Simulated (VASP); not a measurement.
# Co in VASP: single point with PBE

Aim: the single point of Co with PBE.

Everything below comes from runs of VASP 6.6.1. Logs are shortened: lines on timing, memory, paths and dates and some standing lists are left out, and cuts for length are marked.

## 1. The cell of the first run

The cell holds a slab with vacuum, 6 atoms: a = 2.540 Å, b = 2.540 Å, c = 25.367 Å, α = 90.00°, β = 90.00°, γ = 120.00°.

## 2. Single point, PBE, collinear spin, ferrimagnetic start

Contents of INCAR:

```
SYSTEM = Co
PREC = Accurate
ENCUT = 450
EDIFF = 1E-6
ISMEAR = -1
SIGMA = 0.05
LREAL = .FALSE.
LASPH = .TRUE.
NELM = 300
ALGO = Normal
ISIF = 2
LWAVE = .FALSE.
LCHARG = .FALSE.
ISPIN = 2
MAGMOM = 2 -1 2 -1 2 -1
LORBIT = 11
LMAXMIX = 4
LDIPOL = .TRUE.
IDIPOL = 3
DIPOL = 0.5 0.5 0.500
GGA = PE
NBANDS = 40
GGA_COMPAT = .FALSE.
NELMDL = -8
AMIX = 0.1
BMIX = 1E-4
AMIX_MAG = 0.4
BMIX_MAG = 1E-4
KPAR = 4
```

Contents of KPOINTS:

```
regular mesh
0
G
  12 12 1
  0 0 0
```

Contents of POSCAR:

```
Co
1.0
    2.5395032940      0.0000000000      0.0000000000
   -1.2697516470      2.1992743656      0.0000000000
    0.0000000000      0.0000000000     25.3674787838
Co
6
Direct
    0.6666666667      0.3333333333      0.2956541351
    0.3333333333      0.6666666667      0.3773924811
    0.0000000000      0.0000000000      0.4591308270
    0.6666666667      0.3333333333      0.5408691730
    0.3333333333      0.6666666667      0.6226075189
    0.0000000000      0.0000000000      0.7043458649
```

Potentials or basis: VASP PAW PBE potentials, release 64 (Co).

The run is started by

```console
$ cat potpaw_PBE.64/Co/POTCAR > POTCAR
$ mpirun -np 4 vasp_std > vasp.out
```

OUTCAR:

```text
SYSTEM = Co
   PREC = Accurate
   ENCUT = 450
   EDIFF = 1E-6
   ISMEAR = -1
   LREAL = .FALSE.
   LASPH = .TRUE.
   NELM = 300
   ISIF = 2
   ISPIN = 2
   LORBIT = 11
   GGA = PE
   NELMDL = -8
   AMIX = 0.1
   AMIX_MAG = 0.4

 ion  position               nearest neighbor table
   1  0.667  0.333  0.296-   2 2.54   2 2.54   2 2.54
   2  0.333  0.667  0.377-   3 2.54   3 2.54   3 2.54   1 2.54   1 2.54   1 2.54
   3  0.000  0.000  0.459-   2 2.54   2 2.54   2 2.54   4 2.54   4 2.54   4 2.54
   4  0.667  0.333  0.541-   5 2.54   5 2.54   5 2.54   3 2.54   3 2.54   3 2.54
   5  0.333  0.667  0.623-   4 2.54   4 2.54   4 2.54   6 2.54   6 2.54   6 2.54
   6  0.000  0.000  0.704-   5 2.54   5 2.54   5 2.54

  LATTYP: Found a hexagonal cell.
 ALAT       =     2.5395032940
 C/A-ratio  =     9.9891497852

  Lattice vectors:

 A1 = (   2.5395032940,   0.0000000000,   0.0000000000)
 A2 = (  -1.2697516470,   2.1992743656,   0.0000000000)
 A3 = (   0.0000000000,   0.0000000000,  25.3674787838)

Analysis of symmetry for initial positions (statically):
=====================================================================
 Subroutine PRICEL returns:
 Original cell was already a primitive cell.

 Routine SETGRP: Setting up the symmetry group for a
 hexagonal supercell.

 Subroutine GETGRP returns: Found 12 space group operations
 (whereof  6 operations were pure point group operations)
 out of a pool of 24 trial point group operations.

The static configuration has the point symmetry C_3v.
 The point group associated with its full space group is D_3d.

Analysis of symmetry for dynamics (positions and initial velocities):
=====================================================================
 Subroutine PRICEL returns:
 Original cell was already a primitive cell.

 Routine SETGRP: Setting up the symmetry group for a
 hexagonal supercell.

 Subroutine GETGRP returns: Found 12 space group operations
 (whereof  6 operations were pure point group operations)
 out of a pool of 24 trial point group operations.

The dynamic configuration has the point symmetry C_3v.
 The point group associated with its full space group is D_3d.

Analysis of structural, dynamic, and magnetic symmetry:
=====================================================================
 Subroutine PRICEL returns:
 Original cell was already a primitive cell.

 Routine SETGRP: Setting up the symmetry group for a
 hexagonal supercell.

 Subroutine GETGRP returns: Found  6 space group operations
 (whereof  6 operations were pure point group operations)
 out of a pool of 24 trial point group operations.

The overall configuration has the point symmetry C_3v.

 Subroutine INISYM returns: Found  6 space group operations
 (whereof  6 operations are pure point group operations),
 and found     1 'primitive' translations

----------------------------------------------------------------------------------------

                                     Primitive cell

  volume of cell :     141.6790

  direct lattice vectors                    reciprocal lattice vectors
     2.539503294  0.000000000  0.000000000     0.393777792  0.227347714  0.000000000
    -1.269751647  2.199274366  0.000000000     0.000000000  0.454695428  0.000000000
     0.000000000  0.000000000 25.367478784     0.000000000  0.000000000  0.039420551

  length of vectors
     2.539503294  2.539503294 25.367478784     0.454695428  0.454695428  0.039420551

  position of ions in fractional coordinates (direct lattice)
     0.666666667  0.333333333  0.295654135
     0.333333333  0.666666667  0.377392481
     0.000000000  0.000000000  0.459130827
     0.666666667  0.333333333  0.540869173
     0.333333333  0.666666667  0.622607519
     0.000000000  0.000000000  0.704345865

  ion indices of the primitive-cell ions
   primitive index   ion index
                 1           1
                 2           2
                 3           3
                 4           4
                 5           5
                 6           6

----------------------------------------------------------------------------------------

 KPOINTS: regular mesh

Automatic generation of k-mesh.
 Grid dimensions read from file:
 generate k-points for:   12   12    1

[... 45 lines left out ...]
   NGX,Y,Z   is equivalent  to a cutoff of  11.78, 11.78, 11.80 a.u.
   NGXF,Y,Z  is equivalent  to a cutoff of  23.57, 23.57, 23.59 a.u.
 SYSTEM =  Co
   PREC   = accura    normal or accurate (medium, high low for compatibility)
   ISTART =      0    job   : 0-new  1-cont  2-samecut
   ICHARG =      2    charge: 1-file 2-atom 10-const
   ISPIN  =      2    spin polarized calculation?
   LNONCOLLINEAR =      F non collinear calculations
   LSORBIT =      F    spin-orbit coupling
   LASPH  =      T    aspherical Exc in radial PAW
   ENCUT  =  450.0 eV  33.07 Ry    5.75 a.u.   4.39  4.39 43.88*2*pi/ulx,y,z
   NELM   =    300;   NELMIN=  2; NELMDL= -8     # of ELM steps
   EDIFF  = 0.1E-05   stopping-criterion for ELM
   LREAL  =      F    real-space projection
   EDIFFG = 0.1E-04   stopping-criterion for IOM
   NSW    =      0    number of steps for IOM
   IBRION =     -1    ionic relax: 0-MD 1-quasi-New 2-CG
   NFREE  =      0    steps in history (QN), initial steepest desc. (CG)
   ISIF   =      2    stress and relaxation
   ISYM   =      2    0-nonsym 1-usesym 2-fastsym
   POTIM  = 0.5000    time-step for ionic-motion
   TEBEG  =    0.0;   TEEND  =   0.0 temperature during run
   PSTRESS=    0.0 pullay stress
   NELECT =      54.0000    total number of electrons
   NUPDOWN=      -1.0000    fix difference up-down
   EMIN   =  10.00;   EMAX   =-10.00  energy-range for DOS
   EFERMI =   0.00;   METHOD = LEGACY
   ISMEAR =    -1;   SIGMA  =   0.05  broadening in eV -4-tet -1-fermi 0-gaus
   EFERMI_NEDOS =   21; number of points for ismear=-14 and -15
   IALGO  =     38    algorithm
   IMIX   =      4    mixing-type and parameters
     AMIX     =   0.10;   BMIX     =  0.00
     AMIX_MAG =   0.40;   BMIX_MAG =  0.00
  volume/ion in A,a.u.               =      23.61       159.35
  Fermi-wavevector in a.u.,A,eV,Ry     =   1.186964  2.243037 19.169028  1.408884
  Thomas-Fermi vector in A             =   2.323126
   LORBIT       =     11    0 simple, 1 ext, 2 COOP (PROOUT), +10 PAW based schemes
   GGA     = PE    functional components
   LHFCALC =     F    Hartree Fock is set to
   AEXX    =    0.0000 exact exchange contribution
   IVDW    =     0    specifies the selected vdW correction
   LEPSILON=     F    determine dielectric tensor
   LRPA    =     F    only Hartree local field effects (RPA)
 spin polarized calculation
  energy-cutoff  :      450.00
  volume of cell :      141.68
 maximum number of plane-waves:      3141
 NGX is ok and might be reduce to    18

 dipolmoment           0.000000      0.000000     -0.002200 electrons x Angstroem

 number of electron      54.0000041 magnetization       0.0396020

 number of electron      54.0000041 magnetization      -0.9269135

 dipolmoment           0.000000      0.000000      0.002266 electrons x Angstroem

 Free energy of the ion-electron system (eV)
  ---------------------------------------------------
  ext. energy  EPLUGINS =         0.00000000
  ---------------------------------------------------
  free energy    TOTEN  =       -39.13376372 eV

  energy without entropy =      -39.00942367  energy(sigma->0) =      -39.07159370

 E-fermi :   2.0528     XC(G=0):  -7.1415

 val. band max:        2.0443504286   @ k =   0.0833   0.0833   0.0000
 cond. band min:       2.0552539039   @ k =   0.1667   0.0000   0.0000
 fundamental gap:      0.0109034753
 Fermi energy:         2.0527728489

 spin component 1

 k-point     1 :       0.0000    0.0000    0.0000
  band No.  band energies     occupation
      1      -6.2256      1.00000
      2      -5.5131      1.00000
      3      -4.5754      1.00000
      4      -3.4264      1.00000
      5      -2.5719      1.00000
      6      -2.3217      1.00000
[... 787 lines left out ...]
     38       9.1493      0.00000
     39       9.2591      0.00000
 Fermi energy:         2.0527728489

 spin component 2

 k-point     1 :       0.0000    0.0000    0.0000
  band No.  band energies     occupation
      1      -6.2222      1.00000
      2      -5.5098      1.00000
      3      -4.5861      1.00000
      4      -3.5170      1.00000
      5      -2.6235      1.00000
      6      -2.3492      1.00000
[... 787 lines left out ...]
     38       9.1612      0.00000
     39       9.2258      0.00000
 [bands above 39 left out]

------------------------ aborting loop because EDIFF is reached ----------------------------------------

 vacuum level on the upper side and lower side of the slab       (xc-potential included)        -0.025        -0.080

  FORCE on cell =-STRESS in cart. coord.  units (eV):
  Direction    XX          YY          ZZ          XY          YZ          ZX
  --------------------------------------------------------------------------------------
  -------------------------------------------------------------------------------------
  Total       -9.2237083     -9.2237083     -6.6508598      0.0000000     -0.0000000      0.0000000
  in kB     -104.3063246   -104.3063246    -75.2112624      0.0000000     -0.0000000      0.0000000
  external PRESSURE =     -94.6079706 kB  Pullay stress =       0.0000000 kB

 VOLUME and BASIS-vectors are now :
 -----------------------------------------------------------------------------
  energy-cutoff  :      450.00
  volume of cell :      141.68
      direct lattice vectors                 reciprocal lattice vectors
     2.539503294  0.000000000  0.000000000     0.393777792  0.227347714  0.000000000
    -1.269751647  2.199274366  0.000000000     0.000000000  0.454695428  0.000000000
     0.000000000  0.000000000 25.367478784     0.000000000  0.000000000  0.039420551

 POSITION                                       TOTAL-FORCE (eV/Angst)
 -----------------------------------------------------------------------------------
      1.26975      0.73309      7.50000        -0.000000     -0.000000      0.611031
     -0.00000      1.46618      9.57350         0.000000     -0.000000      0.130820
      0.00000      0.00000     11.64699        -0.000000     -0.000000     -0.580593
      1.26975      0.73309     13.72049         0.000000     -0.000000      0.500363
     -0.00000      1.46618     15.79398        -0.000000      0.000000      0.345459
      0.00000      0.00000     17.86748        -0.000000      0.000000     -1.007081
 -----------------------------------------------------------------------------------
    total drift:                                0.000000     -0.000000     -0.000650

  FREE ENERGIE OF THE ION-ELECTRON SYSTEM (eV)
  ---------------------------------------------------
  free  energy   TOTEN  =       -39.1337637202 eV

  energy  without entropy=      -39.0094236732  energy(sigma->0) =      -39.07159370

 vacuum level on the upper side and lower side of the slab         7.266         7.222

 total charge

# of ion       s       p       d       tot
------------------------------------------
    1        0.458   0.365   7.178   8.001
    2        0.455   0.456   7.263   8.174
    3        0.464   0.469   7.206   8.139
    4        0.462   0.466   7.222   8.150
    5        0.453   0.456   7.244   8.153
    6        0.447   0.349   7.238   8.033
--------------------------------------------------
tot          2.738   2.560  43.352  48.650

 magnetization (x)

# of ion       s       p       d       tot
------------------------------------------
    1       -0.001   0.024  -1.844  -1.822
    2        0.001  -0.000   0.325   0.326
    3        0.001  -0.008   1.575   1.568
    4       -0.002  -0.004  -1.343  -1.350
    5        0.001   0.009   0.471   0.480
    6        0.001  -0.003  -0.147  -0.149
--------------------------------------------------
tot          0.001   0.016  -0.963  -0.946
```

Wall time 3.9 min (4 MPI ranks of AMD EPYC 9R45 (Zen 5), shared host); peak memory 0.33 GiB.

What came out:

```yaml
Free_energy: -39.1338 eV
Largest_force: 1.007 eV/Å
Net_moment: -0.93 μB per cell
Site_moments: Co -1.82, +0.33, +1.57, -1.35, +0.48, -0.15 μB
Valence_electrons_inside_the_program's_atomic_spheres: Co 8.00, 8.17, 8.14, 8.15, 8.03 (each value once)
```

Forces on the atoms (eV/Å):
```
Co   0.000  0.000  0.611
Co   0.000  0.000  0.131
Co   0.000  0.000 -0.581
Co   0.000  0.000  0.500
Co   0.000  0.000  0.345
Co   0.000  0.000 -1.007
```

Levels at points of the mesh, in eV from the Fermi level:
Spin up:
| k point | band 22 | band 23 | band 24 | band 25 | band 26 | band 27 | band 28 | band 29 | band 30 | band 31 |
| --- | --- | --- | --- | --- | --- | --- | --- | --- | --- | --- |
| (0.00, 0.00, 0.00) | -0.91 | -0.91 | -0.81 | -0.81 | -0.46 | -0.46 | -0.27 | -0.27 | -0.11 | 0.02 |
| (0.50, 0.00, 0.00) | 0.02 | 0.06 | 0.15 | 0.19 | 0.29 | 0.43 | 0.63 | 0.79 | 0.99 | 1.18 |
Spin down:
```
           k point  band 25  band 26  band 27  band 28  band 29  band 30
(0.00, 0.00, 0.00)    -1.08    -0.76    -0.76    -0.22    -0.22    -0.15
(0.50, 0.00, 0.00)     0.15     0.38     0.42     0.54     0.59     0.66
```
